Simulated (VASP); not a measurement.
A run of VASP 6.6.1 is set up as follows.

Contents of INCAR:

```
  PREC = Accurate
  ENCUT = 500
  EDIFF = 1E-6
  ISMEAR = 0
  SIGMA = 0.1
  LREAL = False
  LASPH = True
  NELM = 200
  ALGO = Normal
  ISIF = 2
  LWAVE = False
  LCHARG = False
  ISPIN = 2
  MAGMOM = 1 1 1 0
  LORBIT = 11
  LMAXMIX = 4
  GGA = PE
  NBANDS = 30
  GGA_COMPAT = False
```

File KPOINTS:

```
Automatic mesh
0
Gamma
  6 6 6
```

POSCAR

```
Pt3Br
1.0
   -2.0376989427      2.0376989427      4.5517430927
    2.0376989427     -2.0376989427      4.5517430927
    2.0376989427      2.0376989427     -4.5517430927
Pt Br
3 1
Direct
    0.5000000000      0.5000000000      0.0000000000
    0.2500000000      0.7500000000      0.5000000000
    0.7500000000      0.2500000000      0.5000000000
    0.0000000000      0.0000000000      0.0000000000
```

Potentials or basis: VASP PAW PBE potentials, release 64 (Pt, Br).

Launch:

```bash
$ cat potpaw_PBE.64/Pt/POTCAR potpaw_PBE.64/Br/POTCAR > POTCAR
$ mpirun -np 1 vasp_std > vasp.out
```

Problem. Predict the net moment.

Solution. 0.00 μB per cell.

Problem. Predict the pressure.

Solution. -10.7 GPa.

Stress tensor (GPa, compression positive):
```
-10.34   0.00   0.00
  0.00 -10.34   0.00
  0.00   0.00 -11.50
```

Caveat: the cell stands under tension.

The PBE single point behind this (4 atoms in its input) needed 4.7 min (wall time) on one MPI rank of Intel Xeon 8259CL. The host was shared, so the time is rough.
